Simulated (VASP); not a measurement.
Wanted: the native input for a VASP 6.6.1 run.

| Property | Result |
| --- | --- |
| Task | G0W0 quasiparticle levels |
| Functional | PBE |
| Potentials or basis | VASP PAW PBE potentials, release 64 (Ca_sv_GW, Se_GW) |
| Cutoff | 500 eV |
| k mesh | 6 × 6 × 2 |
| Occupations | gaussian, width 0.01 eV |
| Spin | no spin polarisation |
| Dipole correction | no |
| GW scheme | G0W0 |
| GW iterations | 1 |
| Cutoff of the response function | 100 |
| Frequency points | 48 |
| Empty bands | 60 |
| Further INCAR settings | ALGO = EVGW0; EDIFF = 1e-08; NBANDS = 76 |

Crystal: CaSe.

```xyz
4
Lattice="4.1317 0.0000 0.0000 -2.0658 3.5781 0.0000 0.0000 0.0000 7.1625" Properties=species:S:1:pos:R:3 pbc="T T T"
Ca    0.0000    0.0000    0.0000
Ca    0.0000    0.0000    3.5813
Se    0.0000    2.3854    1.7906
Se    2.0658    1.1927    5.3719
```

These files were run (other wordings do the same):

POSCAR

```
CaSe
1.0
    4.1316821780      0.0000000000      0.0000000000
   -2.0658410890      3.5781417265      0.0000000000
    0.0000000000      0.0000000000      7.1625032105
Ca Se
2 2
Direct
    0.0000000000      0.0000000000      0.0000000000
    0.0000000000      0.0000000000      0.5000000000
    0.3333333333      0.6666666667      0.2500000000
    0.6666666667      0.3333333333      0.7500000000
```

INCAR.step1

```
  PREC = Accurate
  ENCUT = 500
  EDIFF = 1E-8
  ISMEAR = 0
  SIGMA = 0.01
  LREAL = False
  LASPH = True
  NELM = 60
  ALGO = Normal
  LWAVE = True
  LCHARG = False
  GGA = PE
```

INCAR.step2

```
  PREC = Accurate
  ENCUT = 500
  EDIFF = 1E-8
  ISMEAR = 0
  SIGMA = 0.01
  LREAL = False
  LASPH = True
  NELM = 1
  ALGO = Exact
  LWAVE = True
  LCHARG = False
  GGA = PE
  NBANDS = 76
  LOPTICS = True
  ISTART = 1
```

INCAR.step3

```
  PREC = Accurate
  ENCUT = 500
  EDIFF = 1E-8
  ISMEAR = 0
  SIGMA = 0.01
  LREAL = False
  LASPH = True
  ALGO = EVGW0
  LWAVE = False
  LCHARG = False
  GGA = PE
  NELMGW = 1
  NBANDS = 76
  ENCUTGW = 100.0
  NOMEGA = 48
  PRECFOCK = Fast
  ISTART = 1
  NBANDSGW = 24
```

KPOINTS

```
regular mesh
0
Gamma
  6 6 2
```

Potentials or basis: VASP PAW PBE potentials, release 64 (Ca_sv_GW, Se_GW).

Launch:

```sh
$ cat potpaw_PBE.64/Ca_sv_GW/POTCAR potpaw_PBE.64/Se_GW/POTCAR > POTCAR
$ cp INCAR.step1 INCAR
$ mpirun -np 1 vasp_std > vasp.out
$ cp INCAR.step2 INCAR
$ mpirun -np 1 vasp_std > vasp.out
$ cp INCAR.step3 INCAR
$ mpirun -np 1 vasp_std > vasp.out
```

Results of the run:

```
Band gap on the k mesh, mean-field level : 2.20 eV, indirect (least direct gap 2.43 eV)
Quasiparticle gap                        : 3.86 eV
Least direct quasiparticle gap           : 4.28 eV
```

Caveat: the k points lie up to 0.44 Å⁻¹ apart; bands, screening cutoff and mesh are small and nothing is extrapolated, so the quasiparticle values aren't converged.

Run time: 24 min on 1 thread of Intel Xeon 6975P-C, with other jobs on the host, peak memory 2.2 GiB.
